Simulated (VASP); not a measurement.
# Ir (Fm-3m) in VASP: a series of runs

Ir is run at these levels: PBE; tasks: relaxation of cell and atoms, single point.

All numbers are computed with VASP 6.6.1; they aren't measurements. Logs are shortened: lines on timing, memory, paths and dates and some standing lists are left out, and cuts for length are marked.

### Step 1. The cell of the first run

It takes space group Fm-3m (No. 225, cubic). Conventional cell: a = 3.871 Å, b = 3.871 Å, c = 3.871 Å, α = 90.00°, β = 90.00°, γ = 90.00°. Within 3.6 Å of Ir (site symmetry m-3m) lie 12 Ir at 2.74 Å.

### Step 2. Relaxation of cell and atoms, PBE

INCAR reads:

```
  PREC = Accurate
  ENCUT = 500
  EDIFF = 1E-7
  ISMEAR = -1
  SIGMA = 0.1
  LREAL = False
  LASPH = True
  NELM = 120
  ALGO = Normal
  ISIF = 3
  LWAVE = False
  LCHARG = False
  GGA = PE
  IBRION = 2
  NSW = 60
  EDIFFG = -0.005
  GGA_COMPAT = False
  NELMIN = 4
```

KPOINTS reads:

```
Automatic mesh
0
Gamma
  17 17 17
```

POSCAR reads:

```
Ir
1.0
    0.0000000000      1.9357497200      1.9357497200
    1.9357497200      0.0000000000      1.9357497200
    1.9357497200      1.9357497200      0.0000000000
Ir
1
Direct
    0.0000000000      0.0000000000      0.0000000000
```

Potentials or basis: VASP PAW PBE potentials, release 64 (Ir).

Launch:

```
cat potpaw_PBE.64/Ir/POTCAR > POTCAR
mpirun -np 1 vasp_std > vasp.out
```

OUTCAR:

```text
PREC = Accurate
   ENCUT = 500
   EDIFF = 1E-7
   ISMEAR = -1
   LREAL = False
   LASPH = True
   NELM = 120
   ISIF = 3
   GGA = PE
   IBRION = 2
   NSW = 60
   EDIFFG = -0.005
   NELMIN = 4

 ion  position               nearest neighbor table
   1  0.000  0.000  0.000-

  LATTYP: Found a face centered cubic cell.
 ALAT       =     3.8714994400

  Lattice vectors:

 A1 = (   0.0000000000,   1.9357497200,   1.9357497200)
 A2 = (   1.9357497200,   0.0000000000,   1.9357497200)
 A3 = (   1.9357497200,   1.9357497200,   0.0000000000)

Analysis of symmetry for initial positions (statically):
=====================================================================
 Subroutine PRICEL returns:
 Original cell was already a primitive cell.

 Routine SETGRP: Setting up the symmetry group for a
 face centered cubic supercell.

 Subroutine GETGRP returns: Found 48 space group operations
 (whereof 48 operations were pure point group operations)
 out of a pool of 48 trial point group operations.

The static configuration has the point symmetry O_h .

Analysis of symmetry for dynamics (positions and initial velocities):
=====================================================================
 Subroutine PRICEL returns:
 Original cell was already a primitive cell.

 Routine SETGRP: Setting up the symmetry group for a
 face centered cubic supercell.

 Subroutine GETGRP returns: Found 48 space group operations
 (whereof 48 operations were pure point group operations)
 out of a pool of 48 trial point group operations.

The dynamic configuration has the point symmetry O_h .

 Subroutine INISYM returns: Found 48 space group operations
 (whereof 48 operations are pure point group operations),
 and found     1 'primitive' translations

----------------------------------------------------------------------------------------

                                     Primitive cell

  volume of cell :      14.5070

  direct lattice vectors                    reciprocal lattice vectors
     0.000000000  1.935749720  1.935749720    -0.258297855  0.258297855  0.258297855
     1.935749720  0.000000000  1.935749720     0.258297855 -0.258297855  0.258297855
     1.935749720  1.935749720  0.000000000     0.258297855  0.258297855 -0.258297855

  length of vectors
     2.737563507  2.737563507  2.737563507     0.447385008  0.447385008  0.447385008

  position of ions in fractional coordinates (direct lattice)
     0.000000000  0.000000000  0.000000000

  ion indices of the primitive-cell ions
   primitive index   ion index
                 1           1

----------------------------------------------------------------------------------------

 KPOINTS: Automatic mesh

Automatic generation of k-mesh.
 Grid dimensions read from file:
 generate k-points for:   17   17   17

 Generating k-lattice:

  Cartesian coordinates                     Fractional coordinates (reciprocal lattice)
    -0.015193991  0.015193991  0.015193991     0.058823529  0.000000000  0.000000000
     0.015193991 -0.015193991  0.015193991     0.000000000  0.058823529  0.000000000
     0.015193991  0.015193991 -0.015193991     0.000000000  0.000000000  0.058823529

  Length of vectors
     0.026316765  0.026316765  0.026316765

  Shift w.r.t. Gamma in fractional coordinates (k-lattice)
     0.000000000  0.000000000  0.000000000

 Subroutine IBZKPT returns following result:
 ===========================================

 Found    165 irreducible k-points:

 Following reciprocal coordinates:
            Coordinates               Weight
  0.000000  0.000000  0.000000      1.000000
  0.058824  0.000000  0.000000      8.000000
  0.117647  0.000000  0.000000      8.000000
  0.176471  0.000000  0.000000      8.000000
  0.235294  0.000000  0.000000      8.000000
  0.294118  0.000000  0.000000      8.000000
[... 16 lines left out ...]
 -0.176471  0.058824  0.000000     24.000000
 -0.117647  0.058824  0.000000     24.000000
 [... further k-points ...]
   k-points           NKPTS =    165   k-points in BZ     NKDIM =    165   number of bands    NBANDS=      8
   number of dos      NEDOS =    301   number of ions     NIONS =      1
   total plane-waves  NPLWV =   8000
   dimension x,y,z NGX =    20 NGY =   20 NGZ =   20
   dimension x,y,z NGXF=    40 NGYF=   40 NGZF=   40
   ions per type =               1
   NGX,Y,Z   is equivalent  to a cutoff of  12.15, 12.15, 12.15 a.u.
   NGXF,Y,Z  is equivalent  to a cutoff of  24.29, 24.29, 24.29 a.u.
 SYSTEM =  unknown system
   PREC   = accura    normal or accurate (medium, high low for compatibility)
   ISTART =      0    job   : 0-new  1-cont  2-samecut
   ICHARG =      2    charge: 1-file 2-atom 10-const
   ISPIN  =      1    spin polarized calculation?
   LNONCOLLINEAR =      F non collinear calculations
   LSORBIT =      F    spin-orbit coupling
   LASPH  =      T    aspherical Exc in radial PAW
   ENCUT  =  500.0 eV  36.75 Ry    6.06 a.u.   4.99  4.99  4.99*2*pi/ulx,y,z
   NELM   =    120;   NELMIN=  4; NELMDL= -5     # of ELM steps
   EDIFF  = 0.1E-06   stopping-criterion for ELM
   LREAL  =      F    real-space projection
   EDIFFG = -.5E-02   stopping-criterion for IOM
   NSW    =     60    number of steps for IOM
   IBRION =      2    ionic relax: 0-MD 1-quasi-New 2-CG
   NFREE  =      1    steps in history (QN), initial steepest desc. (CG)
   ISIF   =      3    stress and relaxation
   ISYM   =      2    0-nonsym 1-usesym 2-fastsym
   POTIM  = 0.5000    time-step for ionic-motion
   TEBEG  =    0.0;   TEEND  =   0.0 temperature during run
   PSTRESS=    0.0 pullay stress
   NELECT =       9.0000    total number of electrons
   NUPDOWN=      -1.0000    fix difference up-down
   EMIN   =  10.00;   EMAX   =-10.00  energy-range for DOS
   EFERMI =   0.00;   METHOD = LEGACY
   ISMEAR =    -1;   SIGMA  =   0.10  broadening in eV -4-tet -1-fermi 0-gaus
   EFERMI_NEDOS =   21; number of points for ismear=-14 and -15
   IALGO  =     38    algorithm
   IMIX   =      4    mixing-type and parameters
     AMIX     =   0.40;   BMIX     =  1.00
     AMIX_MAG =   1.60;   BMIX_MAG =  1.00
  volume/ion in A,a.u.               =      14.51        97.90
  Fermi-wavevector in a.u.,A,eV,Ry     =   1.396250  2.638530 26.524742  1.949514
  Thomas-Fermi vector in A             =   2.519622
   LORBIT       =      0    0 simple, 1 ext, 2 COOP (PROOUT), +10 PAW based schemes
   GGA     = PE    functional components
   LHFCALC =     F    Hartree Fock is set to
   AEXX    =    0.0000 exact exchange contribution
   IVDW    =     0    specifies the selected vdW correction
   LEPSILON=     F    determine dielectric tensor
   LRPA    =     F    only Hartree local field effects (RPA)
 conjugate gradient relaxation of ions
 non-spin polarized calculation
  energy-cutoff  :      500.00
  volume of cell :       14.51
 maximum number of plane-waves:       379
   NGX =  9   NGY =  9   NGZ =  9

--------------------------------------- Ionic step        1  -------------------------------------------

 number of electron       9.0000000 magnetization

 Free energy of the ion-electron system (eV)
  ---------------------------------------------------
  ext. energy  EPLUGINS =         0.00000000
  ---------------------------------------------------
  free energy    TOTEN  =        -8.86547969 eV

  energy without entropy =       -8.83519023  energy(sigma->0) =       -8.85033496

------------------------ aborting loop because EDIFF is reached ----------------------------------------

  FORCE on cell =-STRESS in cart. coord.  units (eV):
  Direction    XX          YY          ZZ          XY          YZ          ZX
  --------------------------------------------------------------------------------------
  -------------------------------------------------------------------------------------
  Total        0.0396225      0.0396225      0.0396225      0.0000000      0.0000000     -0.0000000
  in kB        4.3759701      4.3759701      4.3759701      0.0000000      0.0000000     -0.0000000
  external PRESSURE =       4.3759701 kB  Pullay stress =       0.0000000 kB

 VOLUME and BASIS-vectors are now :
 -----------------------------------------------------------------------------
  energy-cutoff  :      500.00
  volume of cell :       14.51
      direct lattice vectors                 reciprocal lattice vectors
     0.000000000  1.935749720  1.935749720    -0.258297855  0.258297855  0.258297855
     1.935749720  0.000000000  1.935749720     0.258297855 -0.258297855  0.258297855
     1.935749720  1.935749720  0.000000000     0.258297855  0.258297855 -0.258297855
[... 36 lines left out ...]
 POSITION                                       TOTAL-FORCE (eV/Angst)
 -----------------------------------------------------------------------------------
      3.87890      3.87890      3.87890         0.000000      0.000000     -0.000000
 -----------------------------------------------------------------------------------
    total drift:                                0.000000      0.000000      0.000000

  FREE ENERGIE OF THE ION-ELECTRON SYSTEM (eV)
  ---------------------------------------------------
  free  energy   TOTEN  =        -8.8651795985 eV

  energy  without entropy=       -8.8345211153  energy(sigma->0) =       -8.84985036

--------------------------------------- Ionic step        3  -------------------------------------------

 number of electron       9.0000000 magnetization

 Free energy of the ion-electron system (eV)
  ---------------------------------------------------
  ext. energy  EPLUGINS =         0.00000000
  ---------------------------------------------------
  free energy    TOTEN  =        -8.86550228 eV

  energy without entropy =       -8.83513603  energy(sigma->0) =       -8.85031916

 E-fermi :   9.8975     XC(G=0): -13.8322

 val. band max:        9.8920653671   @ k =   0.2941   0.2353   0.0000
 cond. band min:       9.9020666337   @ k =   0.4118   0.3529   0.0000
 fundamental gap:      0.0100012665
 Fermi energy:         9.8975274662

 k-point     1 :       0.0000    0.0000    0.0000
  band No.  band energies     occupation
      1      -0.8828      2.00000
      2       6.2222      2.00000
      3       6.2222      2.00000
      4       6.2222      2.00000
      5       8.7991      1.99997
      6       8.7991      1.99997
      7      24.3312      0.00000
      8      29.7591      0.00000

 k-point     2 :       0.0588    0.0000    0.0000
  band No.  band energies     occupation
      1      -0.7330      2.00000
      2       6.1434      2.00000
      3       6.2869      2.00000
      4       6.2869      2.00000
      5       8.7581      1.99998
      6       8.7581      1.99998
      7      24.5870      0.00000
      8      28.9461      0.00000
[... 221 lines left out ...]
 k-point    23 :      -0.1765    0.0588    0.0000
  band No.  band energies     occupation
      1       0.7297      2.00000
      2       5.5775      2.00000
      3       6.6965      2.00000
      4       6.7490      2.00000
      5       8.3333      2.00000
      6       9.0779      1.99945
      7      25.2544      0.00000
      8      26.6090      0.00000

 k-point    24 :      -0.1176    0.0588    0.0000
  band No.  band energies     occupation
      1       0.0246      2.00000
      2       5.7704      2.00000
      3       6.5710      2.00000
      4       6.6019      2.00000
      5       8.3881      2.00000
      6       8.8802      1.99992
      7      25.7738      0.00000
      8      26.8303      0.00000

 [... further k-points ...]

------------------------ aborting loop because EDIFF is reached ----------------------------------------

  FORCE on cell =-STRESS in cart. coord.  units (eV):
  Direction    XX          YY          ZZ          XY          YZ          ZX
  --------------------------------------------------------------------------------------
  -------------------------------------------------------------------------------------
  Total        0.0006659      0.0006659      0.0006659      0.0000000      0.0000000     -0.0000000
  in kB        0.0734549      0.0734549      0.0734549      0.0000000      0.0000000     -0.0000000
  external PRESSURE =       0.0734549 kB  Pullay stress =       0.0000000 kB

 VOLUME and BASIS-vectors are now :
 -----------------------------------------------------------------------------
  energy-cutoff  :      500.00
  volume of cell :       14.52
      direct lattice vectors                 reciprocal lattice vectors
     0.000000000  1.936525750  1.936525750    -0.258194346  0.258194346  0.258194346
     1.936525750  0.000000000  1.936525750     0.258194346 -0.258194346  0.258194346
     1.936525750  1.936525750 -0.000000000     0.258194346  0.258194346 -0.258194346

 POSITION                                       TOTAL-FORCE (eV/Angst)
 -----------------------------------------------------------------------------------
      0.00000      0.00000      0.00000        -0.000000     -0.000000     -0.000000
 -----------------------------------------------------------------------------------
    total drift:                                0.000000      0.000000      0.000000

  FREE ENERGIE OF THE ION-ELECTRON SYSTEM (eV)
  ---------------------------------------------------
  free  energy   TOTEN  =        -8.8655022803 eV

  energy  without entropy=       -8.8351360333  energy(sigma->0) =       -8.85031916

 reached required accuracy - stopping structural energy minimisation
```

Wall time 47 s (1 thread of Intel Xeon (Emerald Rapids), shared host); peak memory 0.15 GiB.

What came out:

- Free energy: -8.8655 eV
- Relaxed volume: 14.52 Å³/atom
- Relaxed cell: a = 2.739 Å, b = 2.739 Å, c = 2.739 Å, α = 60.00°, β = 60.00°, γ = 60.00°
- Space group after relaxing (to 0.1 Å): Fm-3m (No. 225)
- Energy gained by relaxing: 0.0 meV/atom
- Ionic steps: 3
- Pressure after relaxing: 0.0 GPa
- Band gap on the k mesh: zero (an odd number of electrons rules out a gap without spin polarisation)

Final structure:
```cif
data_structure
_symmetry_space_group_name_H-M 'P 1'
_symmetry_Int_Tables_number 1
_cell_length_a 2.7387
_cell_length_b 2.7387
_cell_length_c 2.7387
_cell_angle_alpha 60.000
_cell_angle_beta 60.000
_cell_angle_gamma 60.000
_cell_volume 14.52
loop_
_atom_site_label
_atom_site_type_symbol
_atom_site_fract_x
_atom_site_fract_y
_atom_site_fract_z
_atom_site_occupancy
Ir1 Ir 0.00000 0.00000 0.00000 1
```

Levels at points of the mesh, in eV from the Fermi level:
```csv
k point,band 1,band 2,band 3,band 4,band 5,band 6,band 7,band 8
"(0.00, 0.00, 0.00)",-10.78,-3.68,-3.68,-3.68,-1.10,-1.10,14.43,19.86
```

Caveat: spin-orbit coupling is left out, which moves the levels of the heavy elements.

### Step 3. Single point, PBE

This run uses another cell than the first one, of 13.06 Å³/atom.

INCAR reads:

```
PREC = Accurate
ENCUT = 500
EDIFF = 1E-6
ISMEAR = 0
SIGMA = 0.05
LREAL = F
LASPH = T
NELM = 120
ALGO = Normal
ISIF = 2
LWAVE = F
LCHARG = F
GGA = PE
NBANDS = 10
GGA_COMPAT = F
```

KPOINTS is that of step 2.

POSCAR reads:

```
Ir
1.0
    0.0000000000      1.8689458059      1.8689458059
    1.8689458059      0.0000000000      1.8689458059
    1.8689458059      1.8689458059      0.0000000000
Ir
1
Direct
    0.0000000000      0.0000000000      0.0000000000
```

Potentials or basis: VASP PAW PBE potentials, release 64 (Ir).

Launch:

```
cat potpaw_PBE.64/Ir/POTCAR > POTCAR
mpirun -np 1 vasp_std > vasp.out
```

Wall time 16 s (1 thread of Intel Xeon 8481C, shared host); peak memory 0.14 GiB.

Results (log left out):

```yaml
Free_energy: -8.6519 eV
Pressure: 48.5 GPa
Band_gap_on_the_k_mesh: zero (an odd number of electrons rules out a gap without spin polarisation)
```

Levels at points of the mesh, in eV from the Fermi level:
| k point | band 1 | band 2 | band 3 | band 4 | band 5 | band 6 | band 7 | band 8 | band 9 |
| --- | --- | --- | --- | --- | --- | --- | --- | --- | --- |
| (0.00, 0.00, 0.00) | -11.86 | -4.25 | -4.25 | -4.25 | -1.20 | -1.20 | 14.28 | 20.35 | 20.35 |

Caveat: the cell stands under pressure; spin-orbit coupling is left out, which moves the levels of the heavy elements.

The gap in the log of VASP goes by the Fermi energy; the results here count the filled bands.